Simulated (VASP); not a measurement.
# Ge (Fm-3m) in VASP: further runs

Runs on Ge. Level: PBE. Tasks: single point.

All numbers are computed with VASP 6.6.1; they aren't measurements. Logs are shortened: lines on timing, memory, paths and dates and some standing lists are left out, and cuts for length are marked.

### Step 1. The cell of the first run

The structure is cubic, space group Fm-3m (No. 225). Conventional cell: a = 4.192 Å, b = 4.192 Å, c = 4.192 Å, α = 90.00°, β = 90.00°, γ = 90.00°. Ge (site symmetry m-3m) has 12 Ge at 2.96 Å within 3.9 Å.

### Step 2. Single point, PBE (volume scaled by 0.9405)

INCAR reads:

```
PREC     = Accurate       # precision mode
ENCUT    = 520            # plane-wave cutoff, eV
EDIFF    = 1E-6           # SCF threshold, eV
ISMEAR   = -1             # smearing method
SIGMA    = 0.08           # smearing width, eV
LREAL    = False          # projectors in reciprocal space
LASPH    = True           # aspherical terms in the spheres
NELM     = 60             # most SCF steps
ALGO     = Normal         # electronic algorithm
ISIF     = 2              # what is computed and relaxed
LWAVE    = False          # write WAVECAR
LCHARG   = True           # write CHGCAR
GGA      = PE             # functional
LELF     = True           # ELF
LVHAR    = True         
NBANDS   = 13             # bands
```

KPOINTS reads:

```
regular mesh
0
Gamma
  16 16 16
```

POSCAR reads:

```
Ge
1.0
    0.0000000000      2.0960223813      2.0960223813
    2.0960223813      0.0000000000      2.0960223813
    2.0960223813      2.0960223813      0.0000000000
Ge
1
Direct
    0.0000000000      0.0000000000      0.0000000000
```

Potentials or basis: VASP PAW PBE potentials, release 64 (Ge_d).

Launch:

```
cat potpaw_PBE.64/Ge_d/POTCAR > POTCAR
mpirun -np 1 vasp_std > vasp.out
```

OUTCAR:

```text
PREC = Accurate
   ENCUT = 520
   EDIFF = 1E-6
   ISMEAR = -1
   LREAL = False
   LASPH = True
   NELM = 60
   ISIF = 2
   GGA = PE

 ion  position               nearest neighbor table
   1  0.000  0.000  0.000-

  LATTYP: Found a face centered cubic cell.
 ALAT       =     4.1920447626

  Lattice vectors:

 A1 = (   0.0000000000,   2.0960223813,   2.0960223813)
 A2 = (   2.0960223813,   0.0000000000,   2.0960223813)
 A3 = (   2.0960223813,   2.0960223813,   0.0000000000)

Analysis of symmetry for initial positions (statically):
=====================================================================
 Subroutine PRICEL returns:
 Original cell was already a primitive cell.

 Routine SETGRP: Setting up the symmetry group for a
 face centered cubic supercell.

 Subroutine GETGRP returns: Found 48 space group operations
 (whereof 48 operations were pure point group operations)
 out of a pool of 48 trial point group operations.

The static configuration has the point symmetry O_h .

Analysis of symmetry for dynamics (positions and initial velocities):
=====================================================================
 Subroutine PRICEL returns:
 Original cell was already a primitive cell.

 Routine SETGRP: Setting up the symmetry group for a
 face centered cubic supercell.

 Subroutine GETGRP returns: Found 48 space group operations
 (whereof 48 operations were pure point group operations)
 out of a pool of 48 trial point group operations.

The dynamic configuration has the point symmetry O_h .

 Subroutine INISYM returns: Found 48 space group operations
 (whereof 48 operations are pure point group operations),
 and found     1 'primitive' translations

----------------------------------------------------------------------------------------

                                     Primitive cell

  volume of cell :      18.4170

  direct lattice vectors                    reciprocal lattice vectors
     0.000000000  2.096022381  2.096022381    -0.238547071  0.238547071  0.238547071
     2.096022381  0.000000000  2.096022381     0.238547071 -0.238547071  0.238547071
     2.096022381  2.096022381  0.000000000     0.238547071  0.238547071 -0.238547071

  length of vectors
     2.964223279  2.964223279  2.964223279     0.413175647  0.413175647  0.413175647

  position of ions in fractional coordinates (direct lattice)
[... 76 lines left out ...]
   NELM   =     60;   NELMIN=  2; NELMDL= -5     # of ELM steps
   EDIFF  = 0.1E-05   stopping-criterion for ELM
   LREAL  =      F    real-space projection
[... 7 lines left out ...]
   TEBEG  =    0.0;   TEEND  =   0.0 temperature during run
   PSTRESS=    0.0 pullay stress
   NELECT =      14.0000    total number of electrons
   NUPDOWN=      -1.0000    fix difference up-down
   EMIN   =  10.00;   EMAX   =-10.00  energy-range for DOS
   EFERMI =   0.00;   METHOD = LEGACY
   ISMEAR =    -1;   SIGMA  =   0.08  broadening in eV -4-tet -1-fermi 0-gaus
   EFERMI_NEDOS =   21; number of points for ismear=-14 and -15
   IALGO  =     38    algorithm
   IMIX   =      4    mixing-type and parameters
     AMIX     =   0.40;   BMIX     =  1.00
     AMIX_MAG =   1.60;   BMIX_MAG =  1.00
  volume/ion in A,a.u.               =      18.42       124.28
  Fermi-wavevector in a.u.,A,eV,Ry     =   1.494095  2.823430 30.372563  2.232320
  Thomas-Fermi vector in A             =   2.606412
   LORBIT       =      0    0 simple, 1 ext, 2 COOP (PROOUT), +10 PAW based schemes
   GGA     = PE    functional components
   LHFCALC =     F    Hartree Fock is set to
   AEXX    =    0.0000 exact exchange contribution
   IVDW    =     0    specifies the selected vdW correction
   LEPSILON=     F    determine dielectric tensor
   LRPA    =     F    only Hartree local field effects (RPA)
 non-spin polarized calculation
  energy-cutoff  :      520.00
  volume of cell :       18.42
 maximum number of plane-waves:       531
 NGX is ok and might be reduce to    24
   NGX = 11   NGY = 11   NGZ = 11

 number of electron      13.9999990 magnetization

 Free energy of the ion-electron system (eV)
  ---------------------------------------------------
  ext. energy  EPLUGINS =         0.00000000
  ---------------------------------------------------
  free energy    TOTEN  =        -4.17696858 eV

  energy without entropy =       -4.16606409  energy(sigma->0) =       -4.17151634

 E-fermi :   7.1610     XC(G=0): -11.4185

 val. band max:        7.1384742687   @ k =  -0.3750   0.2500   0.0000
 cond. band min:       7.1641834200   @ k =  -0.4375   0.3125   0.0625
 fundamental gap:      0.0257091513
 Fermi energy:         7.1610038819

 k-point     1 :       0.0000    0.0000    0.0000
  band No.  band energies     occupation
      1     -17.6697      2.00000
      2     -17.6697      2.00000
      3     -17.6697      2.00000
      4     -17.6164      2.00000
      5     -17.6164      2.00000
      6      -6.3163      2.00000
      7      16.3012      0.00000
      8      16.3012      0.00000
      9      16.3012      0.00000
     10      21.3025      0.00000
     11      21.3025      0.00000
     12      21.3025      0.00000
     13      22.2549      0.00000
[... 354 lines left out ...]
  band No.  band energies     occupation
      1     -17.6706      2.00000
      2     -17.6648      2.00000
      3     -17.6623      2.00000
      4     -17.6189      2.00000
      5     -17.6144      2.00000
      6      -6.0512      2.00000
      7      14.4142      0.00000
      8      14.9209      0.00000
      9      16.3469      0.00000
     10      20.2955      0.00000
     11      21.5411      0.00000
     12      22.3967      0.00000
     13      24.8538      0.00000

 [... further k-points ...]

------------------------ aborting loop because EDIFF is reached ----------------------------------------

  FORCE on cell =-STRESS in cart. coord.  units (eV):
  Direction    XX          YY          ZZ          XY          YZ          ZX
  --------------------------------------------------------------------------------------
  -------------------------------------------------------------------------------------
  Total        0.4980655      0.4980655      0.4980655     -0.0000000      0.0000000     -0.0000000
  in kB       43.3290675     43.3290675     43.3290675     -0.0000000      0.0000000     -0.0000000
  external PRESSURE =      43.3290675 kB  Pullay stress =       0.0000000 kB

 VOLUME and BASIS-vectors are now :
 -----------------------------------------------------------------------------
  energy-cutoff  :      520.00
  volume of cell :       18.42
      direct lattice vectors                 reciprocal lattice vectors
     0.000000000  2.096022381  2.096022381    -0.238547071  0.238547071  0.238547071
     2.096022381  0.000000000  2.096022381     0.238547071 -0.238547071  0.238547071
     2.096022381  2.096022381  0.000000000     0.238547071  0.238547071 -0.238547071

 POSITION                                       TOTAL-FORCE (eV/Angst)
 -----------------------------------------------------------------------------------
      0.00000      0.00000      0.00000         0.000000      0.000000      0.000000
 -----------------------------------------------------------------------------------
    total drift:                                0.000000      0.000000      0.000000

  FREE ENERGIE OF THE ION-ELECTRON SYSTEM (eV)
  ---------------------------------------------------
  free  energy   TOTEN  =        -4.1769685821 eV

  energy  without entropy=       -4.1660640942  energy(sigma->0) =       -4.17151634
```

stdout:

```text
POSCAR found type information on POSCAR Ge
 POSCAR found :  1 types and       1 ions
 scaLAPACK will be used
 LDA part: xc-table for (Slater+PW92), standard interpolation
 POSCAR, INCAR and KPOINTS ok, starting setup
 FFT: planning ... GRIDC
 FFT: planning ... GRID_SOFT
 FFT: planning ... GRID
 WAVECAR not read
 entering main loop
```

Run time: 8.7 s. Hardware: 1 thread of Intel Xeon 6975P-C (Granite Rapids), shared host; peak memory 0.15 GiB.

What came out:

```yaml
Free_energy: -4.1770 eV
Pressure: 4.3 GPa
Band_gap_on_the_k_mesh: zero (band 7 reaches 16.30 eV, above the bottom of band 8 at 4.65 eV)
```

### Step 3. Single point, PBE (volume scaled by 0.97)

INCAR reads:

```
SYSTEM = Ge
ALGO     = Normal         ! electronic algorithm
EDIFF    = 1E-7           ! SCF threshold, eV
ENCUT    = 520            ! plane-wave cutoff, eV
GGA      = PE             ! functional
ISIF     = 2              ! what is computed and relaxed
ISMEAR   = -1             ! smearing method
LASPH    = .TRUE.         ! aspherical terms in the spheres
LCHARG   = .FALSE.        ! write CHGCAR
LREAL    = .FALSE.        ! projectors in reciprocal space
LWAVE    = .FALSE.        ! write WAVECAR
NBANDS   = 13             ! bands
NELM     = 100            ! most SCF steps
PREC     = Accurate       ! precision mode
SIGMA    = 0.08           ! smearing width, eV
```

KPOINTS reads:

```
k-points
0
G
  16 16 16
  0 0 0
```

POSCAR reads:

```
Ge
1.0
    0.0000000000      2.1177119820      2.1177119820
    2.1177119820      0.0000000000      2.1177119820
    2.1177119820      2.1177119820      0.0000000000
Ge
1
Direct
    0.0000000000      0.0000000000      0.0000000000
```

Potentials or basis: VASP PAW PBE potentials, release 64 (Ge_d).

Launch:

```
cat potpaw_PBE.64/Ge_d/POTCAR > POTCAR
mpirun -np 1 vasp_std > vasp.out
```

Wall time 9.3 s (1 thread of Intel Xeon 6975P-C (Granite Rapids), shared host); peak memory 0.16 GiB.

It converged, with:

| Property | Result |
| --- | --- |
| Free energy | -4.1888 eV |
| Pressure | 2.1 GPa |
| Band gap on the k mesh | zero (band 7 reaches 15.66 eV, above the bottom of band 8 at 4.39 eV) |

Levels at points of the mesh, in eV from the Fermi level:
| k point | band 4 | band 5 | band 6 | band 7 | band 8 | band 9 | band 10 | band 11 |
| --- | --- | --- | --- | --- | --- | --- | --- | --- |
| (0.00, 0.00, 0.00) | -24.77 | -24.77 | -13.21 | 8.84 | 8.84 | 8.84 | 13.94 | 13.94 |
| (0.50, 0.00, 0.00) | -24.72 | -24.72 | -7.96 | -5.59 | 6.78 | 6.78 | 12.03 | 12.62 |
| (0.50, 0.50, 0.00) | -24.71 | -24.71 | -5.66 | -4.33 | 2.55 | 2.55 | 6.33 | 6.62 |
